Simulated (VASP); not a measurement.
# HfN4C7H22 in VASP: single point with PBE

Aim: the single point of HfN4C7H22 with PBE.

Program: VASP 6.6.1. These are calculated values, not measurements. Logs are shortened: lines on timing, memory, paths and dates and some standing lists are left out, and cuts for length are marked.

## 1. The cell of the first run

The cell holds a molecule in a box, 34 atoms: a = 17.000 Å, b = 17.000 Å, c = 17.000 Å, α = 90.00°, β = 90.00°, γ = 90.00°.

## 2. Single point, PBE

INCAR reads:

```
SYSTEM = HfH22C7N4
PREC = Accurate ; ENCUT = 520
EDIFF = 1E-6 ; ISMEAR = 0
SIGMA = 0.02 ; LREAL = Auto
LASPH = .True. ; NELM = 120
ALGO = Normal ; ISIF = 2
LWAVE = .False. ; LCHARG = .False.
GGA = PE ; NBANDS = 63
GGA_COMPAT = .False. ; NELMDL = -8
```

KPOINTS reads:

```
Automatic mesh
0
Gamma
  1 1 1
  0 0 0
```

POSCAR reads:

```
HfH22C7N4
1.0
   17.0000000000      0.0000000000      0.0000000000
    0.0000000000     17.0000000000      0.0000000000
    0.0000000000      0.0000000000     17.0000000000
Hf N C H
1 4 7 22
Direct
    0.4971539819      0.4950210355      0.5147509295
    0.5756205274      0.5672263537      0.5709716847
    0.5578671446      0.4159169621      0.4465121393
    0.4262825275      0.5584385343      0.4411346474
    0.4279505664      0.4362376732      0.5946113009
    0.6293110893      0.5286426838      0.6252253046
    0.5870893594      0.6516415989      0.5686554825
    0.5318087119      0.3361943536      0.4301254469
    0.6350434458      0.4311503946      0.4130368657
    0.4182742046      0.5577101949      0.3562130063
    0.3722616335      0.6136354422      0.4781161679
    0.3483376196      0.4053311172      0.5857918027
    0.6204089242      0.4642693999      0.6249991630
    0.6916896032      0.5390157422      0.6094260345
    0.6211975956      0.5489845757      0.6866149849
    0.6474105537      0.6673388252      0.5495518737
    0.5456925671      0.6790968302      0.5273036136
    0.5780606971      0.6790409301      0.6271118392
    0.4738714484      0.3249403371      0.4565528678
    0.5269501213      0.3251554822      0.3660860733
    0.5731177864      0.2917461506      0.4539962332
    0.6799605865      0.3895845123      0.4355614926
    0.6347281063      0.4252812917      0.3481343967
    0.6548771640      0.4910701369      0.4272100278
    0.4593932888      0.5153179523      0.3300865541
    0.3579683308      0.5412031629      0.3377696213
    0.4305448381      0.6162272223      0.3303071890
    0.3831411595      0.6749563962      0.4589752622
    0.3100930900      0.5998393036      0.4643031773
    0.3782105698      0.6122587381      0.5427239070
    0.4478209676      0.4267506837      0.6505342092
    0.3259229482      0.4186584525      0.5265418334
    0.3455496530      0.3407646892      0.5929758710
    0.3063891886      0.4313528310      0.6280889867
```

Potentials or basis: VASP PAW PBE potentials, release 64 (Hf_pv, N, C, H).

On the command line:

```bash
$ cat potpaw_PBE.64/Hf_pv/POTCAR potpaw_PBE.64/N/POTCAR potpaw_PBE.64/C/POTCAR potpaw_PBE.64/H/POTCAR > POTCAR
$ mpirun -np 1 vasp_gam > vasp.out
```

OUTCAR:

```text
SYSTEM = HfH22C7N4
   PREC = Accurate
   ENCUT = 520
   EDIFF = 1E-6
   ISMEAR = 0
   LREAL = Auto
   LASPH = .True.
   NELM = 120
   ISIF = 2
   GGA = PE
   NELMDL = -8

 ion  position               nearest neighbor table
   1  0.497  0.495  0.515-   4 2.04   2 2.05   3 2.05   5 2.06
   2  0.576  0.567  0.571-   7 1.45   6 1.45   1 2.05
   3  0.558  0.416  0.447-   8 1.45   9 1.45   1 2.05
   4  0.426  0.558  0.441-  10 1.45  11 1.46   1 2.04
   5  0.428  0.436  0.595-  31 1.02  12 1.46   1 2.06
   6  0.629  0.529  0.625-  13 1.10  14 1.11  15 1.11   2 1.45
   7  0.587  0.652  0.569-  17 1.10  18 1.11  16 1.11   2 1.45
   8  0.532  0.336  0.430-  19 1.10  20 1.11  21 1.11   3 1.45
   9  0.635  0.431  0.413-  24 1.10  23 1.11  22 1.11   3 1.45
  10  0.418  0.558  0.356-  25 1.10  27 1.11  26 1.11   4 1.45
  11  0.372  0.614  0.478-  30 1.10  28 1.11  29 1.11   4 1.46
  12  0.348  0.405  0.586-  32 1.10  34 1.11  33 1.11   5 1.46
  13  0.620  0.464  0.625-   6 1.10
  14  0.692  0.539  0.609-   6 1.11
  15  0.621  0.549  0.687-   6 1.11
  16  0.647  0.667  0.550-   7 1.11
  17  0.546  0.679  0.527-   7 1.10
  18  0.578  0.679  0.627-   7 1.11
[... 14 lines left out ...]
  33  0.346  0.341  0.593-  12 1.11
  34  0.306  0.431  0.628-  12 1.11

  LATTYP: Found a simple cubic cell.
 ALAT       =    17.0000000000

  Lattice vectors:

 A1 = (  17.0000000000,   0.0000000000,   0.0000000000)
 A2 = (   0.0000000000,  17.0000000000,   0.0000000000)
 A3 = (   0.0000000000,   0.0000000000,  17.0000000000)

Analysis of symmetry for initial positions (statically):
=====================================================================
 Subroutine PRICEL returns:
 Original cell was already a primitive cell.

 Routine SETGRP: Setting up the symmetry group for a
 simple cubic supercell.

 Subroutine GETGRP returns: Found  1 space group operations
 (whereof  1 operations were pure point group operations)
 out of a pool of 48 trial point group operations.

The static configuration has the point symmetry C_1 .

Analysis of symmetry for dynamics (positions and initial velocities):
=====================================================================
 Subroutine PRICEL returns:
 Original cell was already a primitive cell.

 Routine SETGRP: Setting up the symmetry group for a
 simple cubic supercell.

 Subroutine GETGRP returns: Found  1 space group operations
 (whereof  1 operations were pure point group operations)
 out of a pool of 48 trial point group operations.

The dynamic configuration has the point symmetry C_1 .

 Subroutine INISYM returns: Found  1 space group operations
 (whereof  1 operations are pure point group operations),
 and found     1 'primitive' translations

----------------------------------------------------------------------------------------

                                     Primitive cell

  volume of cell :    4913.0000

  direct lattice vectors                    reciprocal lattice vectors
    17.000000000  0.000000000  0.000000000     0.058823529  0.000000000  0.000000000
     0.000000000 17.000000000  0.000000000     0.000000000  0.058823529  0.000000000
     0.000000000  0.000000000 17.000000000     0.000000000  0.000000000  0.058823529

  length of vectors
    17.000000000 17.000000000 17.000000000     0.058823529  0.058823529  0.058823529

  position of ions in fractional coordinates (direct lattice)
     0.497153982  0.495021036  0.514750930
     0.575620527  0.567226354  0.570971685
     0.557867145  0.415916962  0.446512139
     0.426282527  0.558438534  0.441134647
     0.427950566  0.436237673  0.594611301
     0.629311089  0.528642684  0.625225305
[... 26 lines left out ...]
     0.345549653  0.340764689  0.592975871
     0.306389189  0.431352831  0.628088987

  ion indices of the primitive-cell ions
   primitive index   ion index
                 1           1
                 2           2
                 3           3
                 4           4
                 5           5
                 6           6
[... 26 lines left out ...]
                33          33
                34          34

----------------------------------------------------------------------------------------

 KPOINTS: Automatic mesh

Automatic generation of k-mesh.
 Grid dimensions read from file:
 generate k-points for:    1    1    1

 Generating k-lattice:

  Cartesian coordinates                     Fractional coordinates (reciprocal lattice)
     0.058823529  0.000000000  0.000000000     1.000000000  0.000000000  0.000000000
     0.000000000  0.058823529  0.000000000     0.000000000  1.000000000  0.000000000
     0.000000000  0.000000000  0.058823529     0.000000000  0.000000000  1.000000000

  Length of vectors
     0.058823529  0.058823529  0.058823529

  Shift w.r.t. Gamma in fractional coordinates (k-lattice)
     0.000000000  0.000000000  0.000000000

 Subroutine IBZKPT returns following result:
 ===========================================

 Found      1 irreducible k-points:

 Following reciprocal coordinates:
            Coordinates               Weight
  0.000000  0.000000  0.000000      1.000000
   k-points           NKPTS =      1   k-points in BZ     NKDIM =      1   number of bands    NBANDS=     63
   number of dos      NEDOS =    301   number of ions     NIONS =     34
   total plane-waves  NPLWV = ******
   dimension x,y,z NGX =   126 NGY =  126 NGZ =  126
   dimension x,y,z NGXF=   252 NGYF=  252 NGZF=  252
   ions per type =               1   4   7  22
   NGX,Y,Z   is equivalent  to a cutoff of  12.32, 12.32, 12.32 a.u.
   NGXF,Y,Z  is equivalent  to a cutoff of  24.64, 24.64, 24.64 a.u.
 SYSTEM =  HfH22C7N4
   PREC   = accura    normal or accurate (medium, high low for compatibility)
   ISTART =      0    job   : 0-new  1-cont  2-samecut
   ICHARG =      2    charge: 1-file 2-atom 10-const
   ISPIN  =      1    spin polarized calculation?
   LNONCOLLINEAR =      F non collinear calculations
   LSORBIT =      F    spin-orbit coupling
   LASPH  =      T    aspherical Exc in radial PAW
   ENCUT  =  520.0 eV  38.22 Ry    6.18 a.u.  31.61 31.61 31.61*2*pi/ulx,y,z
   NELM   =    120;   NELMIN=  2; NELMDL= -8     # of ELM steps
   EDIFF  = 0.1E-05   stopping-criterion for ELM
   LREAL  =      T    real-space projection
   EDIFFG = 0.1E-04   stopping-criterion for IOM
   NSW    =      0    number of steps for IOM
[... 5 lines left out ...]
   TEBEG  =    0.0;   TEEND  =   0.0 temperature during run
   PSTRESS=    0.0 pullay stress
   NELECT =      80.0000    total number of electrons
   NUPDOWN=      -1.0000    fix difference up-down
   EMIN   =  10.00;   EMAX   =-10.00  energy-range for DOS
   EFERMI =   0.00;   METHOD = LEGACY
   ISMEAR =     0;   SIGMA  =   0.02  broadening in eV -4-tet -1-fermi 0-gaus
   EFERMI_NEDOS =   21; number of points for ismear=-14 and -15
   IALGO  =     38    algorithm
   IMIX   =      4    mixing-type and parameters
     AMIX     =   0.40;   BMIX     =  1.00
     AMIX_MAG =   1.60;   BMIX_MAG =  1.00
  volume/ion in A,a.u.               =     144.50       975.13
  Fermi-wavevector in a.u.,A,eV,Ry     =   0.414944  0.784130  2.342628  0.172178
  Thomas-Fermi vector in A             =   1.373563
   LORBIT       =      0    0 simple, 1 ext, 2 COOP (PROOUT), +10 PAW based schemes
   GGA     = PE    functional components
   LHFCALC =     F    Hartree Fock is set to
   AEXX    =    0.0000 exact exchange contribution
   IVDW    =     0    specifies the selected vdW correction
   LEPSILON=     F    determine dielectric tensor
   LRPA    =     F    only Hartree local field effects (RPA)
 non-spin polarized calculation
 Gauss-broadening in eV      SIGMA  =   0.02
  energy-cutoff  :      520.00
  volume of cell :     4913.00
 maximum number of plane-waves:     66154
 NGX is ok and might be reduce to   126
   NGX = 63   NGY = 63   NGZ = 63

 number of electron      79.9999996 magnetization

 Free energy of the ion-electron system (eV)
  ---------------------------------------------------
  ext. energy  EPLUGINS =         0.00000000
  ---------------------------------------------------
  free energy    TOTEN  =      -189.35226540 eV

  energy without entropy =     -189.35226540  energy(sigma->0) =     -189.35226540

 E-fermi :  -4.1526     XC(G=0):  -0.8004

 val. band max:       -4.3344850636   @ k =   0.0000   0.0000   0.0000
 cond. band min:      -0.5993726989   @ k =   0.0000   0.0000   0.0000
 fundamental gap:      3.7351123647
 Fermi energy:        -4.1526150711

 k-point     1 :       0.0000    0.0000    0.0000
  band No.  band energies     occupation
      1     -33.8834      2.00000
      2     -33.8295      2.00000
      3     -33.7935      2.00000
      4     -21.4420      2.00000
      5     -21.3133      2.00000
      6     -21.2349      2.00000
[... 44 lines left out ...]
     51       0.4950      0.00000
     52       0.5797      0.00000
 [bands above 52 left out]

------------------------ aborting loop because EDIFF is reached ----------------------------------------

  FORCE on cell =-STRESS in cart. coord.  units (eV):
  Direction    XX          YY          ZZ          XY          YZ          ZX
  --------------------------------------------------------------------------------------
  -------------------------------------------------------------------------------------
  Total       -0.3466080     -0.3062507     -0.3759222      0.0204741     -0.0021764     -0.0179710
  in kB       -0.1130323     -0.0998714     -0.1225919      0.0066768     -0.0007098     -0.0058605
  external PRESSURE =      -0.1118318 kB  Pullay stress =       0.0000000 kB

 VOLUME and BASIS-vectors are now :
 -----------------------------------------------------------------------------
  energy-cutoff  :      520.00
  volume of cell :     4913.00
      direct lattice vectors                 reciprocal lattice vectors
    17.000000000  0.000000000  0.000000000     0.058823529  0.000000000  0.000000000
     0.000000000 17.000000000  0.000000000     0.000000000  0.058823529  0.000000000
     0.000000000  0.000000000 17.000000000     0.000000000  0.000000000  0.058823529

 POSITION                                       TOTAL-FORCE (eV/Angst)
 -----------------------------------------------------------------------------------
      8.45162      8.41536      8.75077         0.001224      0.005790     -0.014548
      9.78555      9.64285      9.70652        -0.081446     -0.066498     -0.059858
      9.48374      7.07059      7.59071        -0.058502      0.078490      0.073093
      7.24680      9.49346      7.49929         0.072133     -0.065627      0.069446
      7.27516      7.41604     10.10839         0.083705      0.040889     -0.015452
     10.69829      8.98693     10.62883         0.014785     -0.023354      0.018890
[... 26 lines left out ...]
      5.87434      5.79300     10.08059        -0.003078     -0.009284      0.001295
      5.20862      7.33300     10.67751        -0.003558      0.000001      0.001584
 -----------------------------------------------------------------------------------
    total drift:                               -0.004646      0.034304      0.005189

  FREE ENERGIE OF THE ION-ELECTRON SYSTEM (eV)
  ---------------------------------------------------
  free  energy   TOTEN  =      -189.3522654017 eV

  energy  without entropy=     -189.3522654017  energy(sigma->0) =     -189.35226540
```

Wall time 28 min (1 thread of AMD EPYC 7R13, shared host); peak memory 3 GiB.

Results:

```yaml
Free_energy: -189.3523 eV
Largest_force: 0.122 eV/Å
Gap_between_the_frontier_levels: 3.74 eV
```

Forces on the atoms (eV/Å):
```
Hf   0.001  0.006 -0.015
N   -0.081 -0.066 -0.060
N   -0.059  0.078  0.073
N    0.072 -0.066  0.069
N    0.084  0.041 -0.015
C    0.015 -0.023  0.019
C   -0.004  0.028 -0.014
C   -0.017 -0.011  0.007
C    0.021  0.019 -0.009
C   -0.002 -0.001 -0.025
C   -0.011  0.019  0.025
C   -0.023 -0.008 -0.006
H   -0.002 -0.023  0.000
H    0.016  0.001 -0.003
H    0.000  0.001  0.015
H    0.017  0.005 -0.005
H   -0.009  0.008 -0.010
H   -0.002  0.010  0.015
H   -0.020 -0.008  0.008
H   -0.003 -0.008 -0.021
H    0.012 -0.017  0.006
H    0.016 -0.014  0.006
H    0.002 -0.002 -0.021
H    0.008  0.018  0.003
H    0.012 -0.014 -0.010
H   -0.018 -0.006 -0.008
H    0.004  0.018 -0.011
H    0.002  0.020 -0.005
H   -0.019 -0.003 -0.003
H    0.001 -0.001  0.020
H   -0.004  0.006 -0.021
H   -0.002  0.003 -0.009
H   -0.003 -0.009  0.001
H   -0.004  0.000  0.002
```

Caveat: spin-orbit coupling is left out, which moves the levels of the heavy elements.
